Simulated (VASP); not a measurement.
# Li16H (a cell with a defect): single point with PBE+D3(BJ)

System: Li16H (a cell with a defect).

```
Li H
1.0
     6.98000    0.00000    0.00000
     0.00000    6.98000    0.00000
     0.00000    0.00000    6.98000
Li H
16 1
Direct
  0.99250 0.00294 0.00024
  0.51196 0.99903 0.98874
  0.00070 0.49957 0.00215
  0.99249 0.00294 0.49977
  0.25101 0.23760 0.25002
  0.48562 0.50342 0.00983
  0.51198 0.99903 0.51128
  0.74134 0.25057 0.25000
  0.00068 0.49957 0.49786
  0.24751 0.76529 0.25001
  0.25350 0.24755 0.75000
  0.48564 0.50342 0.49018
  0.74588 0.75146 0.25000
  0.76068 0.28167 0.75001
  0.24775 0.75370 0.75000
  0.76362 0.72191 0.75001
  0.91682 0.50133 0.75001
```

```
Program             : VASP 6.6.1
Task                : single point
Functional          : PBE
Dispersion          : D3(BJ)
Potentials or basis : VASP PAW PBE potentials, release 64 (Li_sv, H)
Cutoff              : 520 eV
k mesh              : 3 × 3 × 3
Occupations         : fermi-dirac, width 0.1 eV
Spin                : no spin polarisation
```

```json
{
 "Largest force": "0.006 eV/Å",
 "Band gap on the k mesh": "zero (an odd number of electrons rules out a gap without spin polarisation)",
 "Dispersion energy per atom": "-0.157 eV"
}
```

Forces on the atoms (eV/Å):
```
Li   0.000 -0.002 -0.001
Li   0.001  0.003 -0.001
Li   0.001  0.001 -0.001
Li   0.000 -0.002  0.002
Li   0.001  0.004  0.000
Li  -0.002 -0.004  0.002
Li   0.001  0.003  0.002
Li   0.002 -0.001  0.000
Li   0.001  0.001  0.000
Li  -0.001  0.000  0.000
Li  -0.002  0.000  0.000
Li  -0.002 -0.004 -0.002
Li  -0.005  0.003  0.000
Li   0.005 -0.001  0.000
Li   0.000  0.002  0.000
Li  -0.002 -0.003  0.000
H    0.003 -0.002  0.000
```

Levels at points of the mesh, in eV from the Fermi level:
```csv
k point,band 22,band 23,band 24,band 25,band 26,band 27
"(0.00, 0.00, 0.00)",-1.10,-1.05,-0.31,0.26,0.28,0.28
```

It took 4 min on 1 thread of AMD EPYC 7R13 Processor (Zen 3), with other jobs on the host, peak memory 0.37 GiB.
